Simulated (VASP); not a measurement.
# ReIN (P4/nmm) in VASP: single point with PBE

Aim: the single point of ReIN with PBE.

Program: VASP 6.6.1. These are calculated values, not measurements. Logs are shortened: lines on timing, memory, paths and dates and some standing lists are left out, and cuts for length are marked.

## (1) The cell of the first run

The structure is tetragonal, space group P4/nmm (No. 129). The conventional cell has a = 3.832 Å, b = 3.832 Å, c = 8.440 Å, α = 90.00°, β = 90.00°, γ = 90.00°. Within 2.9 Å of Re (site symmetry 4mm) lie 4 N at 2.23 Å. Within 2.9 Å of N (site symmetry -4m2) lie 4 Re at 2.23 Å and 4 N at 2.71 Å. I (site symmetry 4mm) has 5 Re at 3.22 to 4.01 Å and 4 N at 3.45 Å and 8 I at 3.83 Å within 4.2 Å.

## (2) Single point, PBE

The input, INCAR:

```
SYSTEM = ReIN
PREC = Accurate
ENCUT = 600
EDIFF = 1E-6
ISMEAR = 0
SIGMA = 0.051
LREAL = .FALSE.
LASPH = .TRUE.
NELM = 120
ALGO = Normal
ISIF = 2
LWAVE = .FALSE.
LCHARG = .FALSE.
GGA = PE
NBANDS = 28
GGA_COMPAT = .FALSE.
```

The input, KPOINTS:

```
Automatic mesh
0
G
  9 9 4
  0 0 0
```

The input, POSCAR:

```
ReIN
1.0
    3.8322760000      0.0000000000      0.0000000000
    0.0000000000      3.8322760000      0.0000000000
    0.0000000000      0.0000000000      8.4395140000
Re N I
2 2 2
Direct
    0.0000000000      0.5000000000      0.1350000000
    0.5000000000      0.0000000000      0.8650000000
    0.0000000000      0.0000000000      0.0000000000
    0.5000000000      0.5000000000      0.0000000000
    0.0000000000      0.5000000000      0.6600000000
    0.5000000000      0.0000000000      0.3400000000
```

Potentials or basis: VASP PAW PBE potentials, release 64 (Re, N, I).

Launch:

```
$ cat potpaw_PBE.64/Re/POTCAR potpaw_PBE.64/N/POTCAR potpaw_PBE.64/I/POTCAR > POTCAR
$ mpirun -np 1 vasp_std > vasp.out
```

OUTCAR:

```text
SYSTEM = ReIN
   PREC = Accurate
   ENCUT = 600
   EDIFF = 1E-6
   ISMEAR = 0
   LREAL = .FALSE.
   LASPH = .TRUE.
   NELM = 120
   ISIF = 2
   GGA = PE

 ion  position               nearest neighbor table
   1  0.000  0.500  0.135-   3 2.23   4 2.23   3 2.23   4 2.23   6 3.22   6 3.22   6 3.22   6 3.22

   2  0.500  0.000  0.865-   3 2.23   4 2.23   4 2.23   3 2.23   5 3.22   5 3.22   5 3.22   5 3.22

   3  0.000  0.000  0.000-   1 2.23   2 2.23   1 2.23   2 2.23
   4  0.500  0.500  0.000-   1 2.23   2 2.23   2 2.23   1 2.23
   5  0.000  0.500  0.660-   2 3.22   2 3.22   2 3.22   2 3.22
   6  0.500  0.000  0.340-   1 3.22   1 3.22   1 3.22   1 3.22

  LATTYP: Found a simple tetragonal cell.
 ALAT       =     3.8322760000
 C/A-ratio  =     2.2022197775

  Lattice vectors:

 A1 = (   3.8322760000,   0.0000000000,   0.0000000000)
 A2 = (   0.0000000000,   3.8322760000,   0.0000000000)
 A3 = (   0.0000000000,   0.0000000000,   8.4395140000)

Analysis of symmetry for initial positions (statically):
=====================================================================
 Subroutine PRICEL returns:
 Original cell was already a primitive cell.

 Routine SETGRP: Setting up the symmetry group for a
 simple tetragonal supercell.

 Subroutine GETGRP returns: Found 16 space group operations
 (whereof  8 operations were pure point group operations)
 out of a pool of 16 trial point group operations.

The static configuration has the point symmetry D_2d.
 The point group associated with its full space group is D_4h.

Analysis of symmetry for dynamics (positions and initial velocities):
=====================================================================
 Subroutine PRICEL returns:
 Original cell was already a primitive cell.

 Routine SETGRP: Setting up the symmetry group for a
 simple tetragonal supercell.

 Subroutine GETGRP returns: Found 16 space group operations
 (whereof  8 operations were pure point group operations)
 out of a pool of 16 trial point group operations.

The dynamic configuration has the point symmetry D_2d.
 The point group associated with its full space group is D_4h.

 Subroutine INISYM returns: Found 16 space group operations
 (whereof  8 operations are pure point group operations),
 and found     1 'primitive' translations

----------------------------------------------------------------------------------------

                                     Primitive cell

  volume of cell :     123.9456

  direct lattice vectors                    reciprocal lattice vectors
     3.832276000  0.000000000  0.000000000     0.260941540  0.000000000  0.000000000
     0.000000000  3.832276000  0.000000000     0.000000000  0.260941540  0.000000000
     0.000000000  0.000000000  8.439514000     0.000000000  0.000000000  0.118490235

  length of vectors
     3.832276000  3.832276000  8.439514000     0.260941540  0.260941540  0.118490235

  position of ions in fractional coordinates (direct lattice)
     0.000000000  0.500000000  0.135000000
     0.500000000  0.000000000  0.865000000
     0.000000000  0.000000000  0.000000000
     0.500000000  0.500000000  0.000000000
     0.000000000  0.500000000  0.660000000
     0.500000000  0.000000000  0.340000000

  ion indices of the primitive-cell ions
   primitive index   ion index
                 1           1
                 2           2
                 3           3
                 4           4
                 5           5
                 6           6

----------------------------------------------------------------------------------------

 KPOINTS: Automatic mesh

Automatic generation of k-mesh.
 Grid dimensions read from file:
 generate k-points for:    9    9    4

 Generating k-lattice:

  Cartesian coordinates                     Fractional coordinates (reciprocal lattice)
     0.028993504  0.000000000  0.000000000     0.111111111  0.000000000  0.000000000
     0.000000000  0.028993504  0.000000000     0.000000000  0.111111111  0.000000000
     0.000000000  0.000000000  0.029622559     0.000000000  0.000000000  0.250000000

  Length of vectors
     0.028993504  0.028993504  0.029622559

  Shift w.r.t. Gamma in fractional coordinates (k-lattice)
     0.000000000  0.000000000  0.000000000

 Subroutine IBZKPT returns following result:
 ===========================================

 Found     45 irreducible k-points:

 Following reciprocal coordinates:
            Coordinates               Weight
  0.000000  0.000000  0.000000      1.000000
  0.111111  0.000000  0.000000      4.000000
  0.222222  0.000000  0.000000      4.000000
  0.333333  0.000000  0.000000      4.000000
  0.444444  0.000000  0.000000      4.000000
  0.111111  0.111111  0.000000      4.000000
[... 16 lines left out ...]
  0.333333  0.111111  0.250000     16.000000
  0.444444  0.111111  0.250000     16.000000
 [... further k-points ...]
   k-points           NKPTS =     45   k-points in BZ     NKDIM =     45   number of bands    NBANDS=     28
   number of dos      NEDOS =    301   number of ions     NIONS =      6
   total plane-waves  NPLWV =  71680
   dimension x,y,z NGX =    32 NGY =   32 NGZ =   70
   dimension x,y,z NGXF=    64 NGYF=   64 NGZF=  140
   ions per type =               2   2   2
   NGX,Y,Z   is equivalent  to a cutoff of  13.88, 13.88, 13.79 a.u.
   NGXF,Y,Z  is equivalent  to a cutoff of  27.76, 27.76, 27.58 a.u.
 SYSTEM =  ReIN
   PREC   = accura    normal or accurate (medium, high low for compatibility)
   ISTART =      0    job   : 0-new  1-cont  2-samecut
   ICHARG =      2    charge: 1-file 2-atom 10-const
   ISPIN  =      1    spin polarized calculation?
   LNONCOLLINEAR =      F non collinear calculations
   LSORBIT =      F    spin-orbit coupling
   LASPH  =      T    aspherical Exc in radial PAW
   ENCUT  =  600.0 eV  44.10 Ry    6.64 a.u.   7.65  7.65 16.86*2*pi/ulx,y,z
   NELM   =    120;   NELMIN=  2; NELMDL= -5     # of ELM steps
   EDIFF  = 0.1E-05   stopping-criterion for ELM
   LREAL  =      F    real-space projection
   EDIFFG = 0.1E-04   stopping-criterion for IOM
   NSW    =      0    number of steps for IOM
   IBRION =     -1    ionic relax: 0-MD 1-quasi-New 2-CG
   NFREE  =      0    steps in history (QN), initial steepest desc. (CG)
   ISIF   =      2    stress and relaxation
   ISYM   =      2    0-nonsym 1-usesym 2-fastsym
   POTIM  = 0.5000    time-step for ionic-motion
   TEBEG  =    0.0;   TEEND  =   0.0 temperature during run
   PSTRESS=    0.0 pullay stress
   NELECT =      38.0000    total number of electrons
   NUPDOWN=      -1.0000    fix difference up-down
   EMIN   =  10.00;   EMAX   =-10.00  energy-range for DOS
   EFERMI =   0.00;   METHOD = LEGACY
   ISMEAR =     0;   SIGMA  =   0.05  broadening in eV -4-tet -1-fermi 0-gaus
   EFERMI_NEDOS =   21; number of points for ismear=-14 and -15
   IALGO  =     38    algorithm
   IMIX   =      4    mixing-type and parameters
     AMIX     =   0.40;   BMIX     =  1.00
     AMIX_MAG =   1.60;   BMIX_MAG =  1.00
  volume/ion in A,a.u.               =      20.66       139.40
  Fermi-wavevector in a.u.,A,eV,Ry     =   1.103890  2.086049 16.579686  1.218573
  Thomas-Fermi vector in A             =   2.240355
   LORBIT       =      0    0 simple, 1 ext, 2 COOP (PROOUT), +10 PAW based schemes
   GGA     = PE    functional components
   LHFCALC =     F    Hartree Fock is set to
   AEXX    =    0.0000 exact exchange contribution
   IVDW    =     0    specifies the selected vdW correction
   LEPSILON=     F    determine dielectric tensor
   LRPA    =     F    only Hartree local field effects (RPA)
 non-spin polarized calculation
 Gauss-broadening in eV      SIGMA  =   0.05
  energy-cutoff  :      600.00
  volume of cell :      123.95
 maximum number of plane-waves:      4159
 NGX is ok and might be reduce to    32

 number of electron      37.9999995 magnetization

 Free energy of the ion-electron system (eV)
  ---------------------------------------------------
  ext. energy  EPLUGINS =         0.00000000
  ---------------------------------------------------
  free energy    TOTEN  =       -38.83225240 eV

  energy without entropy =      -38.82210618  energy(sigma->0) =      -38.82717929

 E-fermi :   5.8270     XC(G=0): -10.4123

 val. band max:        5.8223303373   @ k =   0.3333   0.3333   0.5000
 cond. band min:       5.8333381539   @ k =   0.3333   0.0000   0.2500
 fundamental gap:      0.0110078167
 Fermi energy:         5.8270235486

 k-point     1 :       0.0000    0.0000    0.0000
  band No.  band energies     occupation
      1     -10.0086      2.00000
      2      -8.1563      2.00000
      3      -7.8998      2.00000
      4      -7.7664      2.00000
      5      -0.5474      2.00000
      6      -0.0407      2.00000
[... 20 lines left out ...]
     27       9.4071      0.00000
     28      10.2018      0.00000

 k-point     2 :       0.1111    0.0000    0.0000
  band No.  band energies     occupation
      1      -9.9319      2.00000
      2      -8.1111      2.00000
      3      -7.9454      2.00000
      4      -7.7278      2.00000
      5      -0.4802      2.00000
      6       0.0058      2.00000
[... 20 lines left out ...]
     27       9.3227      0.00000
     28      10.2438      0.00000

 k-point     3 :       0.2222    0.0000    0.0000
  band No.  band energies     occupation
      1      -9.7138      2.00000
      2      -8.0855      2.00000
      3      -7.9854      2.00000
      4      -7.6339      2.00000
      5      -0.3475      2.00000
      6       0.1414      2.00000
[... 20 lines left out ...]
     27       9.5340      0.00000
     28      10.0802      0.00000

 k-point     4 :       0.3333    0.0000    0.0000
  band No.  band energies     occupation
      1      -9.3898      2.00000
      2      -8.3209      2.00000
      3      -7.8099      2.00000
      4      -7.5463      2.00000
      5      -0.3252      2.00000
      6       0.2655      2.00000
[... 20 lines left out ...]
     27       9.8477      0.00000
     28      10.0349      0.00000

 k-point     5 :       0.4444    0.0000    0.0000
  band No.  band energies     occupation
      1      -9.0125      2.00000
      2      -8.6400      2.00000
      3      -7.6386      2.00000
      4      -7.5380      2.00000
      5      -0.3308      2.00000
      6      -0.1060      2.00000
[... 20 lines left out ...]
     27       9.8428      0.00000
     28      10.0325      0.00000

 k-point     6 :       0.1111    0.1111    0.0000
  band No.  band energies     occupation
      1      -9.8570      2.00000
      2      -8.0660      2.00000
      3      -7.9842      2.00000
      4      -7.6898      2.00000
      5      -0.4122      2.00000
      6      -0.1127      2.00000
[... 463 lines left out ...]
      5      -0.6142      2.00000
      6      -0.1156      2.00000
[... 20 lines left out ...]
     27       9.2051      0.00000
     28      10.4180      0.00000

 k-point    22 :       0.2222    0.1111    0.2500
  band No.  band energies     occupation
      1      -9.6356      2.00000
      2      -8.1069      2.00000
      3      -8.0337      2.00000
      4      -7.5041      2.00000
      5      -0.3615      2.00000
      6      -0.1548      2.00000
[... 20 lines left out ...]
     27       9.4092      0.00000
     28      10.5627      0.00000

 k-point    23 :       0.3333    0.1111    0.2500
  band No.  band energies     occupation
      1      -9.3254      2.00000
      2      -8.3193      2.00000
      3      -7.8212      2.00000
      4      -7.4571      2.00000
      5      -0.2472      2.00000
      6      -0.0293      2.00000
[... 20 lines left out ...]
     27       9.4338      0.00000
     28      10.3755      0.00000

 k-point    24 :       0.4444    0.1111    0.2500
  band No.  band energies     occupation
      1      -8.9664      2.00000
      2      -8.6152      2.00000
      3      -7.6153      2.00000
      4      -7.4839      2.00000
      5      -0.2488      2.00000
      6      -0.0858      2.00000
[... 20 lines left out ...]
     27       9.5591      0.00000
     28       9.9579      0.00000

 [... further k-points ...]
[... 5 lines left out ...]
  --------------------------------------------------------------------------------------
  -------------------------------------------------------------------------------------
  Total      -18.1734404    -18.1734404     -9.6193161      0.0000000      0.0000000      0.0000000
  in kB     -234.9182397   -234.9182397   -124.3436991      0.0000000      0.0000000      0.0000000
  external PRESSURE =    -198.0600595 kB  Pullay stress =       0.0000000 kB

 VOLUME and BASIS-vectors are now :
 -----------------------------------------------------------------------------
  energy-cutoff  :      600.00
  volume of cell :      123.95
      direct lattice vectors                 reciprocal lattice vectors
     3.832276000  0.000000000  0.000000000     0.260941540  0.000000000  0.000000000
     0.000000000  3.832276000  0.000000000     0.000000000  0.260941540  0.000000000
     0.000000000  0.000000000  8.439514000     0.000000000  0.000000000  0.118490235

 POSITION                                       TOTAL-FORCE (eV/Angst)
 -----------------------------------------------------------------------------------
      0.00000      1.91614      1.13933        -0.000000      0.000000     -3.538295
      1.91614      0.00000      7.30018         0.000000      0.000000      3.538295
      0.00000      0.00000      0.00000         0.000000     -0.000000      0.000000
      1.91614      1.91614      0.00000         0.000000      0.000000      0.000000
      0.00000      1.91614      5.57008        -0.000000      0.000000      0.926502
      1.91614      0.00000      2.86943         0.000000      0.000000     -0.926502
 -----------------------------------------------------------------------------------
    total drift:                                0.000000     -0.000000     -0.000000

  FREE ENERGIE OF THE ION-ELECTRON SYSTEM (eV)
  ---------------------------------------------------
  free  energy   TOTEN  =       -38.8322524030 eV

  energy  without entropy=      -38.8221061847  energy(sigma->0) =      -38.82717929
```

Wall time 2.7 min (1 thread of Intel Xeon 8481C, shared host); peak memory 0.37 GiB.

What came out:

| Quantity | Value |
| --- | --- |
| Free energy | -38.8323 eV |
| Pressure | -19.8 GPa |
| Largest force | 3.538 eV/Å |
| Band gap on the k mesh | zero (bands 19 and 20 overlap by 0.65 eV) |

Forces on the atoms (eV/Å):
```
Re   0.000  0.000 -3.538
Re   0.000  0.000  3.538
N    0.000  0.000  0.000
N    0.000  0.000  0.000
I    0.000  0.000  0.927
I    0.000  0.000 -0.927
```

Stress tensor (GPa, compression positive):
```
-23.49   0.00   0.00
  0.00 -23.49   0.00
  0.00   0.00 -12.43
```

Levels at points of the mesh, in eV from the Fermi level:
```csv
k point,band 16,band 17,band 18,band 19,band 20,band 21,band 22,band 23
"(0.00, 0.00, 0.00)",-1.41,-1.34,-0.74,-0.59,-0.22,0.22,2.06,2.21
"(0.00, 0.00, 0.50)",-1.92,-1.34,-0.93,-0.60,-0.52,0.25,2.13,2.13
```

Caveat: the stress differs along the axes, from -23 to -12 GPa; spin-orbit coupling is left out, which moves the levels of the heavy elements; forces of over 1 eV/Å act on the atoms, so gaps and moduli don't describe the material at rest.
